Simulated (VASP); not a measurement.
# Te2W in VASP: single point with PBEsol+D3(BJ)

Aim: the single point of Te2W with PBEsol+D3(BJ).

All numbers are computed with VASP 6.6.1; they aren't measurements. Logs are shortened: lines on timing, memory, paths and dates and some standing lists are left out, and cuts for length are marked.

**1. The cell of the first run**

The cell holds a slab with vacuum, 3 atoms: a = 3.397 Å, b = 3.397 Å, c = 25.320 Å, α = 90.00°, β = 90.00°, γ = 120.00°.

**2. Single point, PBEsol+D3(BJ)**

INCAR reads:

```
PREC     = Accurate       # precision mode
ENCUT    = 400            # plane-wave cutoff, eV
EDIFF    = 1E-6           # SCF threshold, eV
ISMEAR   = 0              # smearing method
SIGMA    = 0.04           # smearing width, eV
LREAL    = F              # projectors in reciprocal space
LASPH    = T              # aspherical terms in the spheres
NELM     = 120            # most SCF steps
ALGO     = Normal         # electronic algorithm
ISIF     = 2              # what is computed and relaxed
LWAVE    = F              # write WAVECAR
LCHARG   = T              # write CHGCAR
LDIPOL   = T            
IDIPOL   = 3            
DIPOL    = 0.5 0.5 0.374
GGA      = PS             # functional
IVDW     = 12             # dispersion correction
LELF     = T              # ELF
LVHAR    = T            
LVACPOTAV= T            
NBANDS   = 20             # bands
GGA_COMPAT= F            
NELMDL   = -8
```

KPOINTS reads:

```
regular mesh
0
Gamma
  12 12 1
```

POSCAR reads:

```
Te2W
1.0
    3.3972274774      0.0000000000      0.0000000000
   -1.6986137387      2.9420852979      0.0000000000
    0.0000000000      0.0000000000     25.3200000000
Te W
2 1
Direct
    0.6666666667      0.3333333333      0.3015567315
    0.6666666667      0.3333333333      0.4471785766
    0.3333333333      0.6666666667      0.3743495229
```

Potentials or basis: VASP PAW PBE potentials, release 64 (Te, W_sv).

The run is started by

```sh
$ cat potpaw_PBE.64/Te/POTCAR potpaw_PBE.64/W_sv/POTCAR > POTCAR
$ mpirun -np 1 vasp_std > vasp.out
```

OUTCAR:

```text
PREC = Accurate
   ENCUT = 400
   EDIFF = 1E-6
   ISMEAR = 0
   LREAL = F
   LASPH = T
   NELM = 120
   ISIF = 2
   GGA = PS
   IVDW = 12
   NELMDL = -8
 IVDW          = 12

 ion  position               nearest neighbor table
   1  0.667  0.333  0.302-   3 2.69   3 2.69   3 2.69
   2  0.667  0.333  0.447-   3 2.69   3 2.69   3 2.69
   3  0.333  0.667  0.374-   1 2.69   1 2.69   1 2.69   2 2.69   2 2.69   2 2.69

  LATTYP: Found a hexagonal cell.
 ALAT       =     3.3972274774
 C/A-ratio  =     7.4531364674

  Lattice vectors:

 A1 = (   3.3972274774,   0.0000000000,   0.0000000000)
 A2 = (  -1.6986137387,   2.9420852979,   0.0000000000)
 A3 = (   0.0000000000,   0.0000000000,  25.3200000000)

Analysis of symmetry for initial positions (statically):
=====================================================================
 Subroutine PRICEL returns:
 Original cell was already a primitive cell.

 Routine SETGRP: Setting up the symmetry group for a
 hexagonal supercell.

 Subroutine GETGRP returns: Found  6 space group operations
 (whereof  6 operations were pure point group operations)
 out of a pool of 24 trial point group operations.

The static configuration has the point symmetry C_3v.

Analysis of symmetry for dynamics (positions and initial velocities):
=====================================================================
 Subroutine PRICEL returns:
 Original cell was already a primitive cell.

 Routine SETGRP: Setting up the symmetry group for a
 hexagonal supercell.

 Subroutine GETGRP returns: Found  6 space group operations
 (whereof  6 operations were pure point group operations)
 out of a pool of 24 trial point group operations.

The dynamic configuration has the point symmetry C_3v.

 Subroutine INISYM returns: Found  6 space group operations
 (whereof  6 operations are pure point group operations),
 and found     1 'primitive' translations

----------------------------------------------------------------------------------------

                                     Primitive cell

  volume of cell :     253.0717

  direct lattice vectors                    reciprocal lattice vectors
     3.397227477  0.000000000  0.000000000     0.294357680  0.169947486  0.000000000
    -1.698613739  2.942085298  0.000000000     0.000000000  0.339894972  0.000000000
     0.000000000  0.000000000 25.320000000     0.000000000  0.000000000  0.039494471

  length of vectors
     3.397227477  3.397227477 25.320000000     0.339894972  0.339894972  0.039494471

  position of ions in fractional coordinates (direct lattice)
     0.666666667  0.333333333  0.301556731
     0.666666667  0.333333333  0.447178577
     0.333333333  0.666666667  0.374349523

  ion indices of the primitive-cell ions
   primitive index   ion index
                 1           1
                 2           2
                 3           3

----------------------------------------------------------------------------------------

 KPOINTS: regular mesh

Automatic generation of k-mesh.
 Grid dimensions read from file:
 generate k-points for:   12   12    1

 Generating k-lattice:

  Cartesian coordinates                     Fractional coordinates (reciprocal lattice)
     0.024529807  0.014162291  0.000000000     0.083333333  0.000000000  0.000000000
     0.000000000  0.028324581  0.000000000     0.000000000  0.083333333  0.000000000
     0.000000000  0.000000000  0.039494471     0.000000000  0.000000000  1.000000000

  Length of vectors
     0.028324581  0.028324581  0.039494471

  Shift w.r.t. Gamma in fractional coordinates (k-lattice)
     0.000000000  0.000000000  0.000000000

 Subroutine IBZKPT returns following result:
 ===========================================

 Found     19 irreducible k-points:

 Following reciprocal coordinates:
            Coordinates               Weight
  0.000000  0.000000  0.000000      1.000000
  0.083333 -0.000000  0.000000      6.000000
  0.166667  0.000000  0.000000      6.000000
  0.250000 -0.000000  0.000000      6.000000
  0.333333 -0.000000  0.000000      6.000000
  0.416667 -0.000000  0.000000      6.000000
[... 11 lines left out ...]
  0.333333  0.250000  0.000000     12.000000
  0.333333  0.333333  0.000000      2.000000
   k-points           NKPTS =     19   k-points in BZ     NKDIM =     19   number of bands    NBANDS=     20
   number of dos      NEDOS =    301   number of ions     NIONS =      3
   total plane-waves  NPLWV =  96768
   dimension x,y,z NGX =    24 NGY =   24 NGZ =  168
   dimension x,y,z NGXF=    48 NGYF=   48 NGZF=  336
   ions per type =               2   1
   NGX,Y,Z   is equivalent  to a cutoff of  11.74, 11.74, 11.03 a.u.
   NGXF,Y,Z  is equivalent  to a cutoff of  23.49, 23.49, 22.06 a.u.
 SYSTEM =  unknown system
   PREC   = accura    normal or accurate (medium, high low for compatibility)
   ISTART =      0    job   : 0-new  1-cont  2-samecut
   ICHARG =      2    charge: 1-file 2-atom 10-const
   ISPIN  =      1    spin polarized calculation?
   LNONCOLLINEAR =      F non collinear calculations
   LSORBIT =      F    spin-orbit coupling
   LASPH  =      T    aspherical Exc in radial PAW
   ENCUT  =  400.0 eV  29.40 Ry    5.42 a.u.   5.54  5.54 41.29*2*pi/ulx,y,z
   NELM   =    120;   NELMIN=  2; NELMDL= -8     # of ELM steps
   EDIFF  = 0.1E-05   stopping-criterion for ELM
   LREAL  =      F    real-space projection
   EDIFFG = 0.1E-04   stopping-criterion for IOM
   NSW    =      0    number of steps for IOM
   IBRION =     -1    ionic relax: 0-MD 1-quasi-New 2-CG
   NFREE  =      0    steps in history (QN), initial steepest desc. (CG)
   ISIF   =      2    stress and relaxation
   ISYM   =      2    0-nonsym 1-usesym 2-fastsym
   POTIM  = 0.5000    time-step for ionic-motion
   TEBEG  =    0.0;   TEEND  =   0.0 temperature during run
   PSTRESS=    0.0 pullay stress
   NELECT =      26.0000    total number of electrons
   NUPDOWN=      -1.0000    fix difference up-down
   EMIN   =  10.00;   EMAX   =-10.00  energy-range for DOS
   EFERMI =   0.00;   METHOD = LEGACY
   ISMEAR =     0;   SIGMA  =   0.04  broadening in eV -4-tet -1-fermi 0-gaus
   EFERMI_NEDOS =   21; number of points for ismear=-14 and -15
   IALGO  =     38    algorithm
   IMIX   =      4    mixing-type and parameters
     AMIX     =   0.40;   BMIX     =  1.00
     AMIX_MAG =   1.60;   BMIX_MAG =  1.00
  volume/ion in A,a.u.               =      84.36       569.27
  Fermi-wavevector in a.u.,A,eV,Ry     =   0.766746  1.448940  7.998854  0.587899
  Thomas-Fermi vector in A             =   1.867152
   LORBIT       =      0    0 simple, 1 ext, 2 COOP (PROOUT), +10 PAW based schemes
   GGA     = PS    functional components
   LHFCALC =     F    Hartree Fock is set to
   AEXX    =    0.0000 exact exchange contribution
   IVDW    =    12    specifies the selected vdW correction
   LEPSILON=     F    determine dielectric tensor
   LRPA    =     F    only Hartree local field effects (RPA)
 non-spin polarized calculation
 Gauss-broadening in eV      SIGMA  =   0.04
  energy-cutoff  :      400.00
  volume of cell :      253.07
 maximum number of plane-waves:      4691
 NGX is ok and might be reduce to    24
   NGX = 11   NGY = 11   NGZ = 83

 dipolmoment           0.000000      0.000000      0.000006 electrons x Angstroem

 number of electron      26.0000002 magnetization

 dipolmoment           0.000000      0.000000     -0.000062 electrons x Angstroem

 Free energy of the ion-electron system (eV)
  ---------------------------------------------------
  ext. energy  EPLUGINS =         0.00000000
  ---------------------------------------------------
  free energy    TOTEN  =       -20.97037484 eV

  energy without entropy =      -20.97037484  energy(sigma->0) =      -20.97037484

 E-fermi :  -0.7809     XC(G=0):  -3.4897

 val. band max:       -0.9920641880   @ k =   0.3333   0.3333   0.0000
 cond. band min:       0.2745209781   @ k =   0.1667   0.1667   0.0000
 fundamental gap:      1.2665851661
 Fermi energy:        -0.7809440569

 k-point     1 :       0.0000    0.0000    0.0000
  band No.  band energies     occupation
      1     -74.7016      2.00000
      2     -39.0154      2.00000
      3     -38.8474      2.00000
      4     -38.8474      2.00000
      5     -14.5317      2.00000
      6     -13.3705      2.00000
[... 12 lines left out ...]
     19       3.3010      0.00000
     20       3.8265      0.00000

 k-point     2 :       0.0833   -0.0000    0.0000
  band No.  band energies     occupation
      1     -74.7012      2.00000
      2     -39.0132      2.00000
      3     -38.8584      2.00000
      4     -38.8500      2.00000
      5     -14.4134      2.00000
      6     -13.2901      2.00000
[... 12 lines left out ...]
     19       3.4349      0.00000
     20       3.9625      0.00000

 k-point     3 :       0.1667    0.0000    0.0000
  band No.  band energies     occupation
      1     -74.7000      2.00000
      2     -39.0071      2.00000
      3     -38.8886      2.00000
      4     -38.8571      2.00000
      5     -14.0677      2.00000
      6     -13.0553      2.00000
[... 12 lines left out ...]
     19       3.8163      0.00000
     20       4.3117      0.00000

 k-point     4 :       0.2500   -0.0000    0.0000
  band No.  band energies     occupation
      1     -74.6984      2.00000
      2     -38.9987      2.00000
      3     -38.9295      2.00000
      4     -38.8669      2.00000
      5     -13.5241      2.00000
      6     -12.6889      2.00000
[... 314 lines left out ...]
 k-point    18 :       0.3333    0.2500    0.0000
  band No.  band energies     occupation
      1     -74.6946      2.00000
      2     -38.9822      2.00000
      3     -38.9789      2.00000
      4     -38.9333      2.00000
      5     -11.5940      2.00000
      6     -11.4466      2.00000
[... 12 lines left out ...]
     19       4.8839      0.00000
     20       6.0451      0.00000

 k-point    19 :       0.3333    0.3333    0.0000
  band No.  band energies     occupation
      1     -74.6944      2.00000
      2     -38.9778      2.00000
      3     -38.9692      2.00000
      4     -38.9531      2.00000
      5     -11.4449      2.00000
      6     -11.3508      2.00000
[... 12 lines left out ...]
     19       4.3247      0.00000
     20       6.0639      0.00000

------------------------ aborting loop because EDIFF is reached ----------------------------------------

 Edisp (eV)   -1.11370

 E8    (eV) :    -0.8020

  FORCE on cell =-STRESS in cart. coord.  units (eV):
  Direction    XX          YY          ZZ          XY          YZ          ZX
  --------------------------------------------------------------------------------------
  -------------------------------------------------------------------------------------
  Total       1.34420     1.34420     0.28272     0.00000     0.00000     0.00000
  in kB       8.51002     8.51002     1.78988     0.00000     0.00000     0.00000
  external pressure =        6.27 kB  Pullay stress =        0.00 kB

 VOLUME and BASIS-vectors are now :
 -----------------------------------------------------------------------------
  energy-cutoff  :      400.00
  volume of cell :      253.07
      direct lattice vectors                 reciprocal lattice vectors
     3.397227477  0.000000000  0.000000000     0.294357680  0.169947486  0.000000000
    -1.698613739  2.942085298  0.000000000     0.000000000  0.339894972  0.000000000
     0.000000000  0.000000000 25.320000000     0.000000000  0.000000000  0.039494471

 POSITION                                       TOTAL-FORCE (eV/Angst)
 -----------------------------------------------------------------------------------
      1.69861      0.98070      7.63542        -0.000000      0.000000     -0.088581
      1.69861      0.98070     11.32256         0.000000     -0.000000      0.077238
     -0.00000      1.96139      9.47853         0.000000      0.000000      0.011343
 -----------------------------------------------------------------------------------
    total drift:                                0.000000     -0.000000     -0.000913

  FREE ENERGIE OF THE ION-ELECTRON SYSTEM (eV)
  ---------------------------------------------------
  free  energy   TOTEN  =       -22.0840782780 eV

  energy  without entropy=      -22.0840782780  energy(sigma->0) =      -22.08407828

 vacuum level on the upper side and lower side of the slab         3.692         3.693
```

Run time: 82 s. Hardware: 1 thread of Intel Xeon 8481C, shared host; peak memory 0.32 GiB.

Results:

```yaml
Free_energy: -22.0841 eV
Largest_force: 0.089 eV/Å
Band_gap_on_the_k_mesh: 1.27 eV (least direct gap 1.56 eV)
Dispersion_energy_per_atom: -0.371 eV
```

Forces in eV/Å, atoms in the order of the input:
```
Te   0.000  0.000 -0.089
Te   0.000  0.000  0.077
W    0.000  0.000  0.011
```

Caveat: the PAW data sets were made with another functional, which shifts forces and pressure a little; spin-orbit coupling is left out, which moves the levels of the heavy elements.
